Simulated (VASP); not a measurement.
Here is a VASP 6.6.1 calculation.

Contents of INCAR:

```
PREC = Accurate ; ENCUT = 520
EDIFF = 1E-6 ; ISMEAR = 0
SIGMA = 0.1 ; LREAL = F
LASPH = T ; NELM = 150
ALGO = Normal ; ISIF = 2
LWAVE = F ; LCHARG = F
ISPIN = 2 ; MAGMOM = 3.59 3.59 3.59 3.59
LORBIT = 11 ; LMAXMIX = 4
GGA = PE ; IVDW = 12
NBANDS = 28
```

File KPOINTS:

```
Automatic mesh
0
Gamma
  6 6 2
```

Contents of POSCAR:

```
Fe
1.0
    2.4524330124      0.0000000000      0.0000000000
   -1.2262165062      2.1238692898      0.0000000000
    0.0000000000      0.0000000000      8.5556210627
Fe
4
Direct
    0.0000000000      0.0000000000      0.0000000000
    0.3333333333      0.6666666667      0.2500000000
    0.0000000000      0.0000000000      0.5000000000
    0.6666666667      0.3333333333      0.7500000000
```

Potentials or basis: VASP PAW PBE potentials, release 64 (Fe).

Command:

```sh
$ cat potpaw_PBE.64/Fe/POTCAR > POTCAR
$ mpirun -np 1 vasp_std > vasp.out
```

Problem. What does it give for the site moments?

Solution. Fe +2.05, +2.04 (each value once) μB.

Problem. What does it give for the dispersion energy per atom?

Solution. -0.365 eV.

Problem. Predict the net moment.

Solution. 8.24 μB per cell.

Problem. Predict the pressure.

Solution. 0.1 GPa.

Stress tensor (GPa, compression positive):
```
0.20 0.00 0.00
0.00 0.20 0.00
0.00 0.00 0.01
```

Caveat: the k points lie up to 0.49 Å⁻¹ apart.

Time and hardware: the PBE+D3(BJ) single point behind this (4 atoms in its input) took 2 min (wall time) on one MPI rank of Intel Xeon 8259CL. The host was shared, so the time is rough.
